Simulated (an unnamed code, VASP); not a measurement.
## LiMgB4 in VASP and in the unnamed code

The input INCAR:

```
  PREC = Accurate
  ENCUT = 600
  EDIFF = 1E-7
  ISMEAR = 0
  SIGMA = 0.1
  LREAL = False
  LASPH = True
  NELM = 100
  ALGO = Normal
  ISIF = 3
  LWAVE = False
  LCHARG = False
  GGA = PE
  IBRION = 2
  NSW = 90
  EDIFFG = -0.04
```

KPOINTS

```
Automatic mesh
0
Gamma
  6 6 4
```

File POSCAR:

```
LiMgB4
1.0
    3.0517213100      0.0000000000      0.0000000000
   -1.5258606600      2.6428681800      0.0000000000
    0.0000000000      0.0000000000      5.3501639300
Li Mg B
1 1 4
Direct
    0.0000000000      0.0000000000      0.5000000000
    0.0000000000      0.0000000000      0.0000000000
    0.3333333300      0.6666666700      0.7056011800
    0.6666666700      0.3333333300      0.7056011800
    0.3333333300      0.6666666700      0.2943988200
    0.6666666700      0.3333333300      0.2943988200
```

Input for the unnamed code:

```yaml
crystal:
  lattice:
    - [3.05172131, 0.0, 0.0]
    - [-1.52586066, 2.64286818, 0.0]
    - [0.0, 0.0, 5.35016393]
  atoms:
    - { symbol: Li, position: [0.0, 0.0, 0.5] }
    - { symbol: Mg, position: [0.0, 0.0, 0.0] }
    - { symbol: B, position: [0.33333333, 0.66666667, 0.70560118] }
    - { symbol: B, position: [0.66666667, 0.33333333, 0.70560118] }
    - { symbol: B, position: [0.33333333, 0.66666667, 0.29439882] }
    - { symbol: B, position: [0.66666667, 0.33333333, 0.29439882] }
basis:
  ecutwfc: 420
kpoints:
  mp_grid: { grid: [6, 6, 4] }
hamiltonian:
  xc: pbe
scf:
  occupations: { method: gaussian, width: 0.1 }
  lower_state_search: "off"
output:
  forces: true
  stress: true
  eigenvalues: true
relax:
  adjacent_minimum: "off"
  f_tol: 0.04
  max_steps: 70
  cell: { stress_tol: 0.4 }
```

Alike in both runs: task relaxation of cell and atoms; functional PBE; k mesh 6 × 6 × 4; occupations gaussian, width 0.1 eV; no spin polarisation.

```csv
,VASP,unnamed code
version,VASP 6.6.1,unnamed code
potentials or method,"VASP PAW PBE potentials, release 64 (Li_sv, Mg, B), cutoff 600 eV","scalar-relativistic, plane waves, PAW"
valence electrons in the cell,17,25
```

The unnamed code gave:

- gap on the k mesh at the Fermi level, each at its own relaxed structure (eV): none
- relaxed volume (Å³/atom): 9.36
- relaxed length of the cell vector where the two differ most in proportion (Å): 7.115

Problem. What did VASP give for the same quantities?

Solution. gap on the k mesh at the Fermi level, each at its own relaxed structure (eV): none; relaxed volume (Å³/atom): 9.30; relaxed length of the cell vector where the two differ most in proportion (Å): 7.063.

A gap of «none» marks a metal or a gap that the smearing closes. VASP's potentials hold 17 valence electrons a cell and the unnamed code's 25, so a difference there can come from the potentials and not from the codes.

The k mesh is coarse, so the values compare programs but aren't converged. Noted on VASP's run: the cutoff is under 1.25 times that of the potentials, so the pressure is a little rough; the volume moved by over 15 %.

Time and hardware:

- unnamed code: 25 s of wall time on 1 thread of an Arm Neoverse V1, started by `dft run input.yaml --threads 1 --pin off --max-ram 2048MiB --backend cpu --events-out ev --progress --plain --runs-dir out`.

Each time is that of a single run on a host shared with other jobs, which can slow it. The unnamed code's time covers its whole relaxation, of 15 steps. The unnamed code was a development build. These times show the scale of the cost.
